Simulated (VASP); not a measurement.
# Li3ZrN (P6/mmm) in VASP: notebook, part 2 of 2

VASP 6.6.1. Earlier steps stand in the parts before.

## 4. Single point, PBE

This run uses another cell than the first one, of 13.94 Å³/atom.

File INCAR:

```
SYSTEM = Li3ZrN
PREC = Accurate ; ENCUT = 520
EDIFF = 1E-6 ; ISMEAR = 0
SIGMA = 0.1 ; LREAL = .FALSE.
LASPH = .TRUE. ; NELM = 100
ALGO = Normal ; ISIF = 2
LWAVE = .FALSE. ; LCHARG = .FALSE.
GGA = PE ; NBANDS = 21
```

File KPOINTS:

```
Automatic mesh
0
G
  6 6 4
  0 0 0
```

File POSCAR:

```
Li3ZrN
1.0
    4.1603571900      0.0000000000      0.0000000000
   -2.0801786000      3.6029750200      0.0000000000
    0.0000000000      0.0000000000      4.6485874500
Li Zr N
3 1 1
Direct
    0.5000000000      0.0000000000      0.5000000000
    0.0000000000      0.5000000000      0.5000000000
    0.5000000000      0.5000000000      0.5000000000
    0.0000000000      0.0000000000      0.0000000000
    0.0000000000      0.0000000000      0.5000000000
```

Potentials or basis: VASP PAW PBE potentials, release 64 (Li_sv, Zr_sv, N).

On the command line:

```bash
$ cat potpaw_PBE.64/Li_sv/POTCAR potpaw_PBE.64/Zr_sv/POTCAR potpaw_PBE.64/N/POTCAR > POTCAR
$ mpirun -np 1 vasp_std > vasp.out
```

OUTCAR:

```text
SYSTEM = Li3ZrN
   PREC = Accurate
   ENCUT = 520
   EDIFF = 1E-6
   ISMEAR = 0
   LREAL = .FALSE.
   LASPH = .TRUE.
   NELM = 100
   ISIF = 2
   GGA = PE

 ion  position               nearest neighbor table
   1  0.500  0.000  0.500-   5 2.08   5 2.08   2 2.08   2 2.08   3 2.08   3 2.08   4 3.12   4 3.12
                             4 3.12   4 3.12
   2  0.000  0.500  0.500-   3 2.08   3 2.08   1 2.08   1 2.08   5 2.08   5 2.08   4 3.12   4 3.12
                             4 3.12   4 3.12
   3  0.500  0.500  0.500-   2 2.08   2 2.08   5 2.08   5 2.08   1 2.08   1 2.08   4 3.12   4 3.12
                             4 3.12   4 3.12
   4  0.000  0.000  0.000-   5 2.32   5 2.32   1 3.12   1 3.12   1 3.12   1 3.12   3 3.12   3 3.12
                             3 3.12   3 3.12   2 3.12   2 3.12   2 3.12   2 3.12
   5  0.000  0.000  0.500-   1 2.08   1 2.08   3 2.08   3 2.08   2 2.08   2 2.08   4 2.32   4 2.32

  LATTYP: Found a hexagonal cell.
 ALAT       =     4.1603571900
 C/A-ratio  =     1.1173529670

  Lattice vectors:

 A1 = (   4.1603571900,   0.0000000000,   0.0000000000)
 A2 = (  -2.0801786000,   3.6029750200,   0.0000000000)
 A3 = (   0.0000000000,   0.0000000000,   4.6485874500)

Analysis of symmetry for initial positions (statically):
=====================================================================
 Subroutine PRICEL returns:
 Original cell was already a primitive cell.

 Routine SETGRP: Setting up the symmetry group for a
 hexagonal supercell.

 Subroutine GETGRP returns: Found 24 space group operations
 (whereof 24 operations were pure point group operations)
 out of a pool of 24 trial point group operations.

The static configuration has the point symmetry D_6h.

Analysis of symmetry for dynamics (positions and initial velocities):
=====================================================================
 Subroutine PRICEL returns:
 Original cell was already a primitive cell.

 Routine SETGRP: Setting up the symmetry group for a
 hexagonal supercell.

 Subroutine GETGRP returns: Found 24 space group operations
 (whereof 24 operations were pure point group operations)
 out of a pool of 24 trial point group operations.

The dynamic configuration has the point symmetry D_6h.

 Subroutine INISYM returns: Found 24 space group operations
 (whereof 24 operations are pure point group operations),
 and found     1 'primitive' translations

----------------------------------------------------------------------------------------

                                     Primitive cell

  volume of cell :      69.6808

  direct lattice vectors                    reciprocal lattice vectors
     4.160357190  0.000000000  0.000000000     0.240363977  0.138774207  0.000000000
    -2.080178600  3.602975020  0.000000000     0.000000000  0.277548413  0.000000000
     0.000000000  0.000000000  4.648587450     0.000000000  0.000000000  0.215119111

  length of vectors
     4.160357190  4.160357197  4.648587450     0.277548414  0.277548413  0.215119111

  position of ions in fractional coordinates (direct lattice)
     0.500000000  0.000000000  0.500000000
     0.000000000  0.500000000  0.500000000
     0.500000000  0.500000000  0.500000000
     0.000000000  0.000000000  0.000000000
     0.000000000  0.000000000  0.500000000
[... 34 lines left out ...]

 Following reciprocal coordinates:
            Coordinates               Weight
  0.000000  0.000000  0.000000      1.000000
  0.166667 -0.000000  0.000000      6.000000
  0.333333 -0.000000  0.000000      6.000000
  0.500000 -0.000000  0.000000      3.000000
  0.166667  0.166667  0.000000      6.000000
  0.333333  0.166667  0.000000     12.000000
[... 13 lines left out ...]
  0.333333  0.166667  0.500000     12.000000
  0.333333  0.333333  0.500000      2.000000
   k-points           NKPTS =     21   k-points in BZ     NKDIM =     21   number of bands    NBANDS=     21
   number of dos      NEDOS =    301   number of ions     NIONS =      5
   total plane-waves  NPLWV =  36864
   dimension x,y,z NGX =    32 NGY =   32 NGZ =   36
   dimension x,y,z NGXF=    64 NGYF=   64 NGZF=   72
   ions per type =               3   1   1
   NGX,Y,Z   is equivalent  to a cutoff of  12.79, 12.79, 12.87 a.u.
   NGXF,Y,Z  is equivalent  to a cutoff of  25.57, 25.57, 25.75 a.u.
 SYSTEM =  Li3ZrN
   PREC   = accura    normal or accurate (medium, high low for compatibility)
   ISTART =      0    job   : 0-new  1-cont  2-samecut
   ICHARG =      2    charge: 1-file 2-atom 10-const
   ISPIN  =      1    spin polarized calculation?
   LNONCOLLINEAR =      F non collinear calculations
   LSORBIT =      F    spin-orbit coupling
   LASPH  =      T    aspherical Exc in radial PAW
   ENCUT  =  520.0 eV  38.22 Ry    6.18 a.u.   7.74  7.74  8.64*2*pi/ulx,y,z
   NELM   =    100;   NELMIN=  2; NELMDL= -5     # of ELM steps
   EDIFF  = 0.1E-05   stopping-criterion for ELM
   LREAL  =      F    real-space projection
   EDIFFG = 0.1E-04   stopping-criterion for IOM
   NSW    =      0    number of steps for IOM
   IBRION =     -1    ionic relax: 0-MD 1-quasi-New 2-CG
   NFREE  =      0    steps in history (QN), initial steepest desc. (CG)
   ISIF   =      2    stress and relaxation
   ISYM   =      2    0-nonsym 1-usesym 2-fastsym
   POTIM  = 0.5000    time-step for ionic-motion
   TEBEG  =    0.0;   TEEND  =   0.0 temperature during run
   PSTRESS=    0.0 pullay stress
   NELECT =      26.0000    total number of electrons
   NUPDOWN=      -1.0000    fix difference up-down
   EMIN   =  10.00;   EMAX   =-10.00  energy-range for DOS
   EFERMI =   0.00;   METHOD = LEGACY
   ISMEAR =     0;   SIGMA  =   0.10  broadening in eV -4-tet -1-fermi 0-gaus
   EFERMI_NEDOS =   21; number of points for ismear=-14 and -15
   IALGO  =     38    algorithm
   IMIX   =      4    mixing-type and parameters
     AMIX     =   0.40;   BMIX     =  1.00
     AMIX_MAG =   1.60;   BMIX_MAG =  1.00
  volume/ion in A,a.u.               =      13.94        94.05
  Fermi-wavevector in a.u.,A,eV,Ry     =   1.178587  2.227207 18.899409  1.389067
  Thomas-Fermi vector in A             =   2.314913
   LORBIT       =      0    0 simple, 1 ext, 2 COOP (PROOUT), +10 PAW based schemes
   GGA     = PE    functional components
   LHFCALC =     F    Hartree Fock is set to
   AEXX    =    0.0000 exact exchange contribution
   IVDW    =     0    specifies the selected vdW correction
   LEPSILON=     F    determine dielectric tensor
   LRPA    =     F    only Hartree local field effects (RPA)
 non-spin polarized calculation
 Gauss-broadening in eV      SIGMA  =   0.10
  energy-cutoff  :      520.00
  volume of cell :       69.68
 maximum number of plane-waves:      1907
 NGX is ok and might be reduce to    32

 number of electron      25.9999979 magnetization

 Free energy of the ion-electron system (eV)
  ---------------------------------------------------
  ext. energy  EPLUGINS =         0.00000000
  ---------------------------------------------------
  free energy    TOTEN  =       -22.71515538 eV

  energy without entropy =      -22.70587424  energy(sigma->0) =      -22.71051481

 E-fermi :   4.9690     XC(G=0):  -9.5161

 val. band max:        4.8814713187   @ k =   0.1667  -0.0000   0.0000
 cond. band min:       5.0042649583   @ k =   0.3333   0.1667   0.0000
 fundamental gap:      0.1227936396
 Fermi energy:         4.9690416360

 k-point     1 :       0.0000    0.0000    0.0000
  band No.  band energies     occupation
      1     -44.6873      2.00000
      2     -42.2926      2.00000
      3     -41.9212      2.00000
      4     -41.9212      2.00000
      5     -22.6846      2.00000
      6     -22.6280      2.00000
[... 493 lines left out ...]
     20       8.2053      0.00000
     21      11.3313      0.00000

------------------------ aborting loop because EDIFF is reached ----------------------------------------

  FORCE on cell =-STRESS in cart. coord.  units (eV):
  Direction    XX          YY          ZZ          XY          YZ          ZX
  --------------------------------------------------------------------------------------
  -------------------------------------------------------------------------------------
  Total        0.9296568      0.9296568     -8.2636006     -0.0000000      0.0000000      0.0000000
  in kB       21.3757006     21.3757006   -190.0058729     -0.0000000      0.0000000      0.0000000
  external PRESSURE =     -49.0848239 kB  Pullay stress =       0.0000000 kB

 VOLUME and BASIS-vectors are now :
 -----------------------------------------------------------------------------
  energy-cutoff  :      520.00
  volume of cell :       69.68
      direct lattice vectors                 reciprocal lattice vectors
     4.160357190  0.000000000  0.000000000     0.240363977  0.138774207  0.000000000
    -2.080178600  3.602975020  0.000000000     0.000000000  0.277548413  0.000000000
     0.000000000  0.000000000  4.648587450     0.000000000  0.000000000  0.215119111

 POSITION                                       TOTAL-FORCE (eV/Angst)
 -----------------------------------------------------------------------------------
      2.08018      0.00000      2.32429        -0.000000      0.000000      0.000000
     -1.04009      1.80149      2.32429        -0.000000      0.000000      0.000000
      1.04009      1.80149      2.32429         0.000000      0.000000      0.000000
      0.00000      0.00000      0.00000        -0.000000      0.000000      0.000000
      0.00000      0.00000      2.32429        -0.000000      0.000000      0.000000
 -----------------------------------------------------------------------------------
    total drift:                                0.000000      0.000000     -0.000000

  FREE ENERGIE OF THE ION-ELECTRON SYSTEM (eV)
  ---------------------------------------------------
  free  energy   TOTEN  =       -22.7151553797 eV

  energy  without entropy=      -22.7058742436  energy(sigma->0) =      -22.71051481
```

Wall time 41 s (1 thread of Oxide Virtual Turin-like, shared host); peak memory 0.16 GiB.

What came out:

- Free energy: -22.7152 eV
- Band gap on the k mesh: zero (bands 13 and 14 overlap by 0.89 eV)

Caveat: the cutoff is under 1.25 times the usual one of these potentials, so pressure, stress and relaxed cells hold a basis-set (Pulay) error.

## 5. Single point, PBE

This run uses another cell than the first one, of 14.35 Å³/atom.

File INCAR:

```
SYSTEM = Li3ZrN
PREC = Accurate
ENCUT = 520
EDIFF = 1E-6
ISMEAR = 0
SIGMA = 0.1
LREAL = .False.
LASPH = .True.
NELM = 60
ALGO = Normal
ISIF = 2
LWAVE = .False.
LCHARG = .False.
GGA = PE
NBANDS = 21
```

File KPOINTS:

```
Automatic mesh
0
Gamma
  6 6 4
  0 0 0
```

Changes to POSCAR since step 4:

```diff
@@ -2,5 +2,5 @@
 1.0
-    4.1603571900      0.0000000000      0.0000000000
-   -2.0801786000      3.6029750200      0.0000000000
-    0.0000000000      0.0000000000      4.6485874500
+    4.4124065416      0.0000000031      0.0000000000
+   -2.2062032735      3.8212561553      0.0000000000
+    0.0000000000      0.0000000000      4.2542741183
 Li Zr N
```

Potentials or basis: VASP PAW PBE potentials, release 64 (Li_sv, Zr_sv, N).

On the command line:

```bash
$ cat potpaw_PBE.64/Li_sv/POTCAR potpaw_PBE.64/Zr_sv/POTCAR potpaw_PBE.64/N/POTCAR > POTCAR
$ mpirun -np 1 vasp_std > vasp.out
```

OUTCAR:

```text
SYSTEM = Li3ZrN
   PREC = Accurate
   ENCUT = 520
   EDIFF = 1E-6
   ISMEAR = 0
   LREAL = .False.
   LASPH = .True.
   NELM = 60
   ISIF = 2
   GGA = PE

 ion  position               nearest neighbor table
   1  0.500  0.000  0.500-   2 2.21   2 2.21   3 2.21   3 2.21   4 3.06   4 3.06   4 3.06   4 3.06

   2  0.000  0.500  0.500-   1 2.21   1 2.21   3 2.21   3 2.21   4 3.06   4 3.06   4 3.06   4 3.06

   3  0.500  0.500  0.500-   2 2.21   2 2.21   1 2.21   1 2.21   4 3.06   4 3.06   4 3.06   4 3.06

   4  0.000  0.000  0.000-   5 2.13   5 2.13   3 3.06   3 3.06   3 3.06   3 3.06   1 3.06   1 3.06
                             1 3.06   1 3.06   2 3.06   2 3.06   2 3.06   2 3.06
   5  0.000  0.000  0.500-   4 2.13   4 2.13

  LATTYP: Found a hexagonal cell.
 ALAT       =     4.4124065416
 C/A-ratio  =     0.9641618645

  Lattice vectors:

 A1 = (   4.4124065416,   0.0000000031,   0.0000000000)
 A2 = (  -2.2062032735,   3.8212561553,   0.0000000000)
 A3 = (   0.0000000000,   0.0000000000,   4.2542741183)

Analysis of symmetry for initial positions (statically):
=====================================================================
 Subroutine PRICEL returns:
 Original cell was already a primitive cell.

 Routine SETGRP: Setting up the symmetry group for a
 hexagonal supercell.

 Subroutine GETGRP returns: Found 24 space group operations
 (whereof 24 operations were pure point group operations)
 out of a pool of 24 trial point group operations.

The static configuration has the point symmetry D_6h.

Analysis of symmetry for dynamics (positions and initial velocities):
=====================================================================
 Subroutine PRICEL returns:
 Original cell was already a primitive cell.

[... 125 lines left out ...]
   EFERMI_NEDOS =   21; number of points for ismear=-14 and -15
   IALGO  =     38    algorithm
   IMIX   =      4    mixing-type and parameters
     AMIX     =   0.40;   BMIX     =  1.00
     AMIX_MAG =   1.60;   BMIX_MAG =  1.00
  volume/ion in A,a.u.               =      14.35        96.81
  Fermi-wavevector in a.u.,A,eV,Ry     =   1.167249  2.205781 18.537538  1.362471
  Thomas-Fermi vector in A             =   2.303752
   LORBIT       =      0    0 simple, 1 ext, 2 COOP (PROOUT), +10 PAW based schemes
   GGA     = PE    functional components
   LHFCALC =     F    Hartree Fock is set to
   AEXX    =    0.0000 exact exchange contribution
   IVDW    =     0    specifies the selected vdW correction
   LEPSILON=     F    determine dielectric tensor
   LRPA    =     F    only Hartree local field effects (RPA)
 non-spin polarized calculation
 Gauss-broadening in eV      SIGMA  =   0.10
  energy-cutoff  :      520.00
  volume of cell :       71.73
 maximum number of plane-waves:      1953
 NGX is ok and might be reduce to    36

 number of electron      26.0000006 magnetization

 Free energy of the ion-electron system (eV)
  ---------------------------------------------------
  ext. energy  EPLUGINS =         0.00000000
  ---------------------------------------------------
  free energy    TOTEN  =       -23.16108858 eV

  energy without entropy =      -23.15140588  energy(sigma->0) =      -23.15624723

 E-fermi :   4.6679     XC(G=0):  -9.3747

 val. band max:        4.6514991682   @ k =   0.1667  -0.0000   0.2500
 cond. band min:       4.7682507314   @ k =   0.3333   0.3333   0.0000
 fundamental gap:      0.1167515632
 Fermi energy:         4.6679093410

 k-point     1 :       0.0000    0.0000    0.0000
  band No.  band energies     occupation
      1     -44.6220      2.00000
      2     -42.2994      2.00000
      3     -42.0706      2.00000
      4     -42.0706      2.00000
      5     -22.6955      2.00000
      6     -22.6543      2.00000
[... 493 lines left out ...]
     20       8.6226      0.00000
     21      10.0743      0.00000

------------------------ aborting loop because EDIFF is reached ----------------------------------------

  FORCE on cell =-STRESS in cart. coord.  units (eV):
  Direction    XX          YY          ZZ          XY          YZ          ZX
  --------------------------------------------------------------------------------------
  -------------------------------------------------------------------------------------
  Total        0.0885237      0.0885237      0.0577777     -0.0000000      0.0000000      0.0000000
  in kB        1.9772562      1.9772562      1.2905177     -0.0000000      0.0000000      0.0000000
  external PRESSURE =       1.7483434 kB  Pullay stress =       0.0000000 kB

 VOLUME and BASIS-vectors are now :
 -----------------------------------------------------------------------------
  energy-cutoff  :      520.00
  volume of cell :       71.73
      direct lattice vectors                 reciprocal lattice vectors
     4.412406542  0.000000003  0.000000000     0.226633695  0.130847025  0.000000000
    -2.206203273  3.821256155  0.000000000    -0.000000000  0.261694050  0.000000000
     0.000000000  0.000000000  4.254274118     0.000000000  0.000000000  0.235057726

 POSITION                                       TOTAL-FORCE (eV/Angst)
 -----------------------------------------------------------------------------------
      2.20620      0.00000      2.12714        -0.000000      0.000000      0.000000
     -1.10310      1.91063      2.12714         0.000000      0.000000      0.000000
      1.10310      1.91063      2.12714         0.000000      0.000000      0.000000
      0.00000      0.00000      0.00000        -0.000000      0.000000      0.000000
      0.00000      0.00000      2.12714        -0.000000      0.000000      0.000000
 -----------------------------------------------------------------------------------
    total drift:                                0.000000      0.000000      0.000000

  FREE ENERGIE OF THE ION-ELECTRON SYSTEM (eV)
  ---------------------------------------------------
  free  energy   TOTEN  =       -23.1610885776 eV

  energy  without entropy=      -23.1514058825  energy(sigma->0) =      -23.15624723
```

OSZICAR:

```text
N       E                     dE             d eps       ncg     rms          rms(c)
DAV:   1     0.200855436906E+03    0.20086E+03   -0.12712E+04   882   0.130E+03
DAV:   2    -0.713411353806E+01   -0.20799E+03   -0.20182E+03  1115   0.344E+02
DAV:   3    -0.271653883247E+02   -0.20031E+02   -0.19849E+02  1592   0.763E+01
DAV:   4    -0.285979769189E+02   -0.14326E+01   -0.14119E+01  1199   0.214E+01
DAV:   5    -0.286570227754E+02   -0.59046E-01   -0.59033E-01  1332   0.377E+00    0.170E+01
DAV:   6    -0.233099264029E+02    0.53471E+01   -0.28908E+01  1016   0.239E+01    0.599E+00
DAV:   7    -0.232121213289E+02    0.97805E-01   -0.23131E+00  1091   0.700E+00    0.428E+00
DAV:   8    -0.231831808286E+02    0.28941E-01   -0.49128E-01  1101   0.395E+00    0.150E+00
DAV:   9    -0.231616227394E+02    0.21558E-01   -0.12922E-01  1020   0.187E+00    0.788E-01
DAV:  10    -0.231611420345E+02    0.48070E-03   -0.10191E-02  1256   0.565E-01    0.196E-01
DAV:  11    -0.231610737030E+02    0.68331E-04   -0.89851E-04  1053   0.200E-01    0.526E-02
DAV:  12    -0.231610898820E+02   -0.16179E-04   -0.78368E-05  1155   0.604E-02    0.826E-03
DAV:  13    -0.231610892577E+02    0.62430E-06   -0.10840E-05  1203   0.189E-02    0.687E-03
DAV:  14    -0.231610885776E+02    0.68011E-06   -0.13249E-06   727   0.655E-03
   1 F= -.23161089E+02 E0= -.23156247E+02  d E =-.968270E-02
```

stdout:

```text
POSCAR found type information on POSCAR LiZrN
 POSCAR found :  3 types and       5 ions
 scaLAPACK will be used
 LDA part: xc-table for (Slater+PW92), standard interpolation
 POSCAR, INCAR and KPOINTS ok, starting setup
 FFT: planning ... GRIDC
 FFT: planning ... GRID_SOFT
 FFT: planning ... GRID
 WAVECAR not read
 entering main loop
```

It took 57 s on 1 thread of Oxide Virtual Turin-like, shared host; peak memory 0.17 GiB.

Results:

```yaml
Free_energy: -23.1611 eV
Band_gap_on_the_k_mesh: zero (bands 13 and 14 overlap by 0.74 eV)
```

Caveat: the k points lie up to 0.37 Å⁻¹ apart, too coarse for converged energies and pressures of a metal; the cutoff is under 1.25 times the usual one of these potentials, so pressure, stress and relaxed cells hold a basis-set (Pulay) error.

## 6. Overview

```csv
task,cell,k mesh,cutoff (eV),gap on the mesh (eV)
single point,"a = 4.439, b = 4.439, c = 4.245 Å, angles 90.0, 90.0, 120.0°, 5 atoms",12 × 12 × 10,520,none
relaxation of cell and atoms,"relaxed from a = 4.412, b = 4.412, c = 4.254 Å, angles 90.0, 90.0, 120.0°, 5 atoms",12 × 12 × 10,600,none
single point,"a = 4.160, b = 4.160, c = 4.649 Å, angles 90.0, 90.0, 120.0°, 5 atoms",6 × 6 × 4,520,none
single point,"a = 4.412, b = 4.412, c = 4.254 Å, angles 90.0, 90.0, 120.0°, 5 atoms",6 × 6 × 4,520,none
```

Alike in all rows: level PBE; potentials or basis VASP PAW PBE potentials, release 64 (Li_sv, Zr_sv, N); no spin polarisation; smearing gaussian 0.1 eV.

Caveats: some runs use coarse meshes; the cutoff is under 1.25 times the usual one of these potentials, so pressure, stress and relaxed cells hold a basis-set (Pulay) error.

Total energies depend on the potentials used, so only differences within one code and one set of settings carry meaning.

The gap in the log of VASP goes by the Fermi energy; the results here count the filled bands.